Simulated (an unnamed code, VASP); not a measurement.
## NaH: VASP beside the unnamed code

```xyz
8
Lattice="1.7220 3.0046 -0.0491 -5.3694 3.1219 0.0435 -0.0463 -2.0745 6.0575" Properties=species:S:1:pos:R:3 pbc="T T T"
Na    0.0515   -0.0589    4.3465
Na   -1.9336    2.8781    4.3028
Na   -0.1460    2.0389    1.3095
Na   -3.5959    2.0020    1.4113
H     0.0037   -0.0069    0.4351
H    -1.8391    3.1925    0.2469
H    -0.0335    2.0885    3.3053
H    -3.6311    2.0384    3.4683
```

Change from the starting cell: cell x2, atoms moved at random (sigma 0.1 Å) and cell strained at random (1.5 %), then relaxed without symmetry.

Alike in both runs: task relaxation of cell and atoms; functional PBE; k mesh 4 × 2 × 4; occupations gaussian, width 0.1 eV; no spin polarisation.

|  | VASP | unnamed code |
| --- | --- | --- |
| version | VASP 6.6.1 | unnamed code |
| potentials or method | VASP PAW PBE potentials, release 64 (Na_pv, H) | scalar-relativistic, plane waves, PAW |
| plane-wave cutoff (eV) | 600 | 420 |
| valence electrons in the cell | 32 | 40 |

The unnamed code gave:

```
gap on the k mesh at the Fermi level, each at its own relaxed structure (eV)  : 3.45
relaxed volume (Å³/atom)                                                      : 16.63
relaxed length of the cell vector where the two differ most in proportion (Å) : 6.281
```

Problem. Estimate VASP's values.

Solution. gap on the k mesh at the Fermi level, each at its own relaxed structure (eV): 3.98; relaxed volume (Å³/atom): 17.51; relaxed length of the cell vector where the two differ most in proportion (Å): 5.678.

One of these differences is far larger than is usual between the two programs; its cause wasn't traced. VASP's potentials hold 32 valence electrons a cell and the unnamed code's 40, so a difference there can come from the potentials and not from the codes.

The k mesh is coarse, so the values compare programs but aren't converged.

Run times:

- unnamed code: 52 s of wall time on 1 thread of an Intel Xeon 6975P-C (Granite Rapids), started by `dft run input.yaml --threads 1 --pin off --max-ram 3072MiB --backend cpu --events-out ev --progress --plain --runs-dir out`.

Each run was timed once on a host shared with other jobs, which can slow it. The unnamed code's time covers its whole relaxation, of 17 steps. The unnamed code was a development build.
